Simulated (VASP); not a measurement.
# Mn (Fm-3m) in VASP: further runs, part 2 of 2

VASP 6.6.1. The steps go on from the part before.

## (3) Single point, HSE06

This run uses another cell than the first one, of 9.86 Å³/atom.

File POSCAR:

```
Mn
1.0
    0.0000000000      1.7020304459      1.7020304459
    1.7020304459      0.0000000000      1.7020304459
    1.7020304459      1.7020304459      0.0000000000
Mn
1
Direct
    0.0000000000      0.0000000000      0.0000000000
```

File INCAR.step1:

```
SYSTEM = Mn
PREC = Accurate
ENCUT = 510
EDIFF = 1E-5
ISMEAR = -1
SIGMA = 0.1
LREAL = .FALSE.
LASPH = .TRUE.
NELM = 120
ALGO = Normal
ISIF = 2
LWAVE = .TRUE.
LCHARG = .FALSE.
NBANDS = 14
GGA = PE
GGA_COMPAT = .FALSE.
```

File INCAR.step2:

```
SYSTEM = Mn
PREC = Accurate
ENCUT = 510
EDIFF = 1E-6
ISMEAR = -1
SIGMA = 0.1
LREAL = .FALSE.
LASPH = .TRUE.
NELM = 120
ALGO = Normal
ISIF = 2
LWAVE = .FALSE.
LCHARG = .FALSE.
GGA = PE
LHFCALC = .TRUE.
HFSCREEN = 0.2079
PRECFOCK = Normal
NBANDS = 14
ISTART = 1
GGA_COMPAT = .FALSE.
```

File KPOINTS:

```
regular mesh
0
G
  6 6 6
  0 0 0
```

Potentials or basis: VASP PAW PBE potentials, release 64 (Mn_sv).

Command:

```console
cat potpaw_PBE.64/Mn_sv/POTCAR > POTCAR
cp INCAR.step1 INCAR
mpirun -np 1 vasp_std > vasp.out
cp INCAR.step2 INCAR
mpirun -np 1 vasp_std > vasp.out
```

OUTCAR:

```text
SYSTEM = Mn
   PREC = Accurate
   ENCUT = 510
   EDIFF = 1E-6
   ISMEAR = -1
   LREAL = .FALSE.
   LASPH = .TRUE.
   NELM = 120
   ISIF = 2
   GGA = PE
   LHFCALC = .TRUE.
   HFSCREEN = 0.2079
   PRECFOCK = Normal
   ISTART = 1

 ion  position               nearest neighbor table
   1  0.000  0.000  0.000-

  LATTYP: Found a face centered cubic cell.
 ALAT       =     3.4040608918

  Lattice vectors:

 A1 = (   0.0000000000,   1.7020304459,   1.7020304459)
 A2 = (   1.7020304459,   0.0000000000,   1.7020304459)
 A3 = (   1.7020304459,   1.7020304459,   0.0000000000)

Analysis of symmetry for initial positions (statically):
=====================================================================
 Subroutine PRICEL returns:
 Original cell was already a primitive cell.

 Routine SETGRP: Setting up the symmetry group for a
 face centered cubic supercell.

 Subroutine GETGRP returns: Found 48 space group operations
 (whereof 48 operations were pure point group operations)
 out of a pool of 48 trial point group operations.

The static configuration has the point symmetry O_h .

Analysis of symmetry for dynamics (positions and initial velocities):
=====================================================================
 Subroutine PRICEL returns:
 Original cell was already a primitive cell.

 Routine SETGRP: Setting up the symmetry group for a
 face centered cubic supercell.

 Subroutine GETGRP returns: Found 48 space group operations
 (whereof 48 operations were pure point group operations)
 out of a pool of 48 trial point group operations.

The dynamic configuration has the point symmetry O_h .

 Subroutine INISYM returns: Found 48 space group operations
 (whereof 48 operations are pure point group operations),
 and found     1 'primitive' translations

----------------------------------------------------------------------------------------

                                     Primitive cell

  volume of cell :       9.8613

  direct lattice vectors                    reciprocal lattice vectors
     0.000000000  1.702030446  1.702030446    -0.293766778  0.293766778  0.293766778
     1.702030446  0.000000000  1.702030446     0.293766778 -0.293766778  0.293766778
     1.702030446  1.702030446  0.000000000     0.293766778  0.293766778 -0.293766778

  length of vectors
     2.407034540  2.407034540  2.407034540     0.508818985  0.508818985  0.508818985

  position of ions in fractional coordinates (direct lattice)
     0.000000000  0.000000000  0.000000000

  ion indices of the primitive-cell ions
   primitive index   ion index
                 1           1

----------------------------------------------------------------------------------------

 KPOINTS: regular mesh

Automatic generation of k-mesh.
 Grid dimensions read from file:
 generate k-points for:    6    6    6

 Generating k-lattice:

  Cartesian coordinates                     Fractional coordinates (reciprocal lattice)
    -0.048961130  0.048961130  0.048961130     0.166666667  0.000000000  0.000000000
[... 35 lines left out ...]
   dimension x,y,z NGX =    18 NGY =   18 NGZ =   18
   dimension x,y,z NGXF=    36 NGYF=   36 NGZF=   36
   ions per type =               1
   NGX,Y,Z   is equivalent  to a cutoff of  12.43, 12.43, 12.43 a.u.
   NGXF,Y,Z  is equivalent  to a cutoff of  24.86, 24.86, 24.86 a.u.
 SYSTEM =  Mn
   PREC   = accura    normal or accurate (medium, high low for compatibility)
   ISTART =      1    job   : 0-new  1-cont  2-samecut
   ICHARG =      0    charge: 1-file 2-atom 10-const
   ISPIN  =      1    spin polarized calculation?
   LNONCOLLINEAR =      F non collinear calculations
   LSORBIT =      F    spin-orbit coupling
   LASPH  =      T    aspherical Exc in radial PAW
   ENCUT  =  510.0 eV  37.48 Ry    6.12 a.u.   4.43  4.43  4.43*2*pi/ulx,y,z
   NELM   =    120;   NELMIN=  2; NELMDL=  0     # of ELM steps
   EDIFF  = 0.1E-05   stopping-criterion for ELM
   LREAL  =      F    real-space projection
   EDIFFG = 0.1E-04   stopping-criterion for IOM
   NSW    =      0    number of steps for IOM
   IBRION =     -1    ionic relax: 0-MD 1-quasi-New 2-CG
   NFREE  =      0    steps in history (QN), initial steepest desc. (CG)
   ISIF   =      2    stress and relaxation
   ISYM   =      3    0-nonsym 1-usesym 2-fastsym
   POTIM  = 0.5000    time-step for ionic-motion
   TEBEG  =    0.0;   TEEND  =   0.0 temperature during run
   PSTRESS=    0.0 pullay stress
   NELECT =      15.0000    total number of electrons
   NUPDOWN=      -1.0000    fix difference up-down
   EMIN   =  10.00;   EMAX   =-10.00  energy-range for DOS
   EFERMI =   0.00;   METHOD = LEGACY
   ISMEAR =    -1;   SIGMA  =   0.10  broadening in eV -4-tet -1-fermi 0-gaus
   EFERMI_NEDOS =   21; number of points for ismear=-14 and -15
   IALGO  =     38    algorithm
   IMIX   =      1    mixing-type and parameters
     AMIX     =   0.40;   BMIX     =  1.00
     AMIX_MAG =   1.60;   BMIX_MAG =  1.00
  volume/ion in A,a.u.               =       9.86        66.55
  Fermi-wavevector in a.u.,A,eV,Ry     =   1.882758  3.557897 48.229649  3.544779
  Thomas-Fermi vector in A             =   2.925844
   LORBIT       =      0    0 simple, 1 ext, 2 COOP (PROOUT), +10 PAW based schemes
   GGA     = PE    functional components
   LHFCALC =     T    Hartree Fock is set to
   PRECFOCK=normal    Normal, Fast or Accurate (Low or Medium for compatibility)
   ENCUT4O =  -1.0   cutoff for four orbital integrals eV
   NKREDX  =     1    reduce k-point grid by
   NKREDY  =     1    reduce k-point grid by
   NKREDZ  =     1    reduce k-point grid by
   AEXX    =    0.2500 exact exchange contribution
   HFSCREEN=    0.2079 screening length (either q_TF or 0.3 A-1)
   HFSCREENC=   0.2079 screening length for correlation (either q_TF or 0.3 A-1)
   ENCUTFOCK=  -1.0 apply spherical cutoff to Coloumb kernel
   IVDW    =     0    specifies the selected vdW correction
   LEPSILON=     F    determine dielectric tensor
   LRPA    =     F    only Hartree local field effects (RPA)
 non-spin polarized calculation
  energy-cutoff  :      510.00
  volume of cell :        9.86
 maximum number of plane-waves:       269
 NGX is ok and might be reduce to    18
  NGX = 14; NGY = 14; NGZ = 14

 number of electron      15.0000005 magnetization

 Free energy of the ion-electron system (eV)
  ---------------------------------------------------
  ext. energy  EPLUGINS =         0.00000000
  ---------------------------------------------------
  free energy    TOTEN  =       -11.00952579 eV

  energy without entropy =      -10.99020321  energy(sigma->0) =      -10.99986450

 E-fermi :  15.6661     XC(G=0): -11.8872

 val. band max:       14.7076170110   @ k =   0.5000   0.3333   0.0000
 cond. band min:      15.6718676065   @ k =   0.5000   0.0000   0.0000
 fundamental gap:      0.9642505954
 Fermi energy:        15.6660598300

 k-point     1 :       0.0000    0.0000    0.0000
  band No.  band energies     occupation
      1     -69.6671      2.00000
      2     -36.0541      2.00000
      3     -36.0541      2.00000
      4     -36.0541      2.00000
      5       5.3779      2.00000
      6      13.0966      2.00000
      7      13.0966      2.00000
      8      13.0966      2.00000
      9      16.8355      0.00002
     10      16.8356      0.00002
     11      38.5702      0.00000
     12      45.1432      0.00000
     13      45.1432      0.00000
     14      45.1432      0.00000
[... 241 lines left out ...]
      1     -69.3461      2.00000
      2     -36.9559      2.00000
      3     -36.6215      2.00000
      4     -36.4710      2.00000
      5      10.3232      2.00000
      6      10.6599      2.00000
      7      13.7395      2.00000
      8      17.0778      0.00000
      9      17.8233      0.00000
     10      24.2778      0.00000
     11      29.8112      0.00000
     12      29.9062      0.00000
     13      31.9336      0.00000
     14      44.5343      0.00000

------------------------ aborting loop because EDIFF is reached ----------------------------------------

  FORCE on cell =-STRESS in cart. coord.  units (eV):
  Direction    XX          YY          ZZ          XY          YZ          ZX
  --------------------------------------------------------------------------------------
  -------------------------------------------------------------------------------------
  Total        0.4564613      0.4564613      0.4564613     -0.0000000      0.0000000      0.0000000
  in kB       74.1621912     74.1621912     74.1621912     -0.0000000      0.0000000      0.0000000
  external PRESSURE =      74.1621912 kB  Pullay stress =       0.0000000 kB

 VOLUME and BASIS-vectors are now :
 -----------------------------------------------------------------------------
  energy-cutoff  :      510.00
  volume of cell :        9.86
      direct lattice vectors                 reciprocal lattice vectors
     0.000000000  1.702030446  1.702030446    -0.293766778  0.293766778  0.293766778
     1.702030446  0.000000000  1.702030446     0.293766778 -0.293766778  0.293766778
     1.702030446  1.702030446  0.000000000     0.293766778  0.293766778 -0.293766778

 POSITION                                       TOTAL-FORCE (eV/Angst)
 -----------------------------------------------------------------------------------
      0.00000      0.00000      0.00000         0.000000     -0.000000      0.000000
 -----------------------------------------------------------------------------------
    total drift:                                0.000001      0.000001      0.000001

  FREE ENERGIE OF THE ION-ELECTRON SYSTEM (eV)
  ---------------------------------------------------
  free  energy   TOTEN  =       -11.0095257898 eV

  energy  without entropy=      -10.9902032128  energy(sigma->0) =      -10.99986450
```

Wall time 15 min (1 thread of AMD EPYC 7R43 (Zen 3), shared host); peak memory 0.18 GiB.

What came out:

```
Free energy            : -11.0095 eV
Pressure               : 7.4 GPa
Band gap on the k mesh : zero (an odd number of electrons rules out a gap without spin polarisation)
```

Levels at points of the mesh, in eV from the Fermi level:
| k point | band 5 | band 6 | band 7 | band 8 | band 9 | band 10 |
| --- | --- | --- | --- | --- | --- | --- |
| (0.00, 0.00, 0.00) | -10.29 | -2.57 | -2.57 | -2.57 | 1.17 | 1.17 |
| (0.50, 0.00, 0.00) | -6.56 | -2.23 | -2.23 | 0.01 | 2.21 | 2.21 |
| (0.50, 0.50, 0.00) | -6.43 | -6.06 | 2.12 | 2.12 | 2.75 | 3.82 |

Caveat: the k points lie up to 0.53 Å⁻¹ apart, too coarse for converged energies and pressures of a metal; the PAW data sets were made with another functional, which shifts forces and pressure a little; the run has no spin polarisation. Spin polarisation is off, so any magnetic state and its effect on volume and gap are missing.

## (4) Single point, HSE06

File POSCAR:

```
Mn
1.0
    0.0000000000      1.7203332519      1.7203332519
    1.7203332519      0.0000000000      1.7203332519
    1.7203332519      1.7203332519      0.0000000000
Mn
1
Direct
    0.0000000000      0.0000000000      0.0000000000
```

INCAR.step1: that of step 3 with these lines changed.

```diff
@@ -12,5 +12,4 @@
 LWAVE = .TRUE.
-LCHARG = .FALSE.
+GGA = PE
 NBANDS = 14
-GGA = PE
 GGA_COMPAT = .FALSE.
```

INCAR.step2: that of step 3 with these lines changed.

```diff
@@ -12,3 +12,3 @@
 LWAVE = .FALSE.
-LCHARG = .FALSE.
+LCHARG = .TRUE.
 GGA = PE
@@ -17,4 +17,6 @@
 PRECFOCK = Normal
+LELF = .TRUE.
+LVHAR = .TRUE.
+ISTART = 1
 NBANDS = 14
-ISTART = 1
 GGA_COMPAT = .FALSE.
```

File KPOINTS:

```
Automatic mesh
0
G
  6 6 6
  0 0 0
```

Command:

```console
cat potpaw_PBE.64/Mn_sv/POTCAR > POTCAR
cp INCAR.step1 INCAR
mpirun -np 1 vasp_std > vasp.out
cp INCAR.step2 INCAR
mpirun -np 1 vasp_std > vasp.out
```

Wall time 11 min (1 thread of Intel Xeon Platinum 8259CL at 2.50GHz (Skylake/Cascade Lake), shared host); peak memory 0.22 GiB.

It converged, with:

| Quantity | Value |
| --- | --- |
| Free energy | -11.0217 eV |
| Pressure | -3.2 GPa |
| Band gap on the k mesh | zero (an odd number of electrons rules out a gap without spin polarisation) |

Levels at points of the mesh, in eV from the Fermi level:
| k point | band 4 | band 5 | band 6 | band 7 | band 8 | band 9 | band 10 | band 11 | band 12 | band 13 |
| --- | --- | --- | --- | --- | --- | --- | --- | --- | --- | --- |
| (0.00, 0.00, 0.00) | -51.78 | -10.16 | -2.55 | -2.55 | -2.55 | 1.15 | 1.15 | 22.66 | 29.00 | 29.00 |
| (0.50, 0.00, 0.00) | -51.91 | -6.40 | -2.17 | -2.17 | -0.09 | 2.09 | 2.09 | 10.33 | 21.38 | 28.22 |
| (0.50, 0.50, 0.00) | -52.14 | -6.19 | -5.88 | 1.95 | 1.95 | 2.65 | 3.64 | 14.10 | 17.27 | 17.27 |

Caveat: the k points lie up to 0.53 Å⁻¹ apart, too coarse for converged energies and pressures of a metal; the PAW data sets were made with another functional, which shifts forces and pressure a little; the run has no spin polarisation.

## (5) Single point, HSE06

This run uses another cell than the first one, of 9.86 Å³/atom.

File POSCAR:

```
Mn
1.0
    0.0000000000      1.7020304459      1.7020304459
    1.7020304459      0.0000000000      1.7020304459
    1.7020304459      1.7020304459      0.0000000000
Mn
1
Direct
    0.0000000000      0.0000000000      0.0000000000
```

File INCAR.step1:

```
  ALGO = Normal
  EDIFF = 1E-5
  ENCUT = 510
  GGA = PE
  GGA_COMPAT = False
  ISIF = 2
  ISMEAR = -1
  LASPH = True
  LCHARG = False
  LREAL = False
  LWAVE = True
  NBANDS = 14
  NELM = 120
  PREC = Accurate
  SIGMA = 0.1
```

File INCAR.step2:

```
  ALGO = Normal
  EDIFF = 1E-6
  ENCUT = 510
  GGA = PE
  GGA_COMPAT = False
  HFSCREEN = 0.2079
  ISIF = 2
  ISMEAR = -1
  ISTART = 1
  LASPH = True
  LCHARG = False
  LHFCALC = True
  LREAL = False
  LWAVE = False
  NBANDS = 14
  NELM = 120
  PREC = Accurate
  PRECFOCK = Normal
  SIGMA = 0.1
```

File KPOINTS:

```
k-points
0
Gamma
  6 6 6
```

Command:

```console
cat potpaw_PBE.64/Mn_sv/POTCAR > POTCAR
cp INCAR.step1 INCAR
mpirun -np 1 vasp_std > vasp.out
cp INCAR.step2 INCAR
mpirun -np 1 vasp_std > vasp.out
```

It took 11 min on 1 thread of Intel Xeon Platinum 8259CL at 2.50GHz (Skylake/Cascade Lake), shared host; peak memory 0.22 GiB.

It converged, with:

| Property | Result |
| --- | --- |
| Free energy | -11.0095 eV |
| Pressure | 7.4 GPa |
| Band gap on the k mesh | zero (an odd number of electrons rules out a gap without spin polarisation) |

Levels at points of the mesh, in eV from the Fermi level:
```
           k point  band 3  band 4  band 5  band 6  band 7  band 8  band 9  band 10  band 11  band 12
(0.00, 0.00, 0.00)  -51.72  -51.72  -10.29   -2.57   -2.57   -2.57    1.17     1.17    22.90    29.48
(0.50, 0.00, 0.00)  -51.87  -51.87   -6.56   -2.23   -2.23    0.01    2.21     2.21    10.78    21.62
(0.50, 0.50, 0.00)  -52.12  -52.12   -6.43   -6.06    2.12    2.12    2.75     3.82    14.56    17.68
```

Caveat: the k points lie up to 0.53 Å⁻¹ apart, too coarse for converged energies and pressures of a metal; the PAW data sets were made with another functional, which shifts forces and pressure a little; the run has no spin polarisation. Spin polarisation is off, so any magnetic state and its effect on volume and gap are missing.

The gap in the log of VASP goes by the Fermi energy; the results here count the filled bands.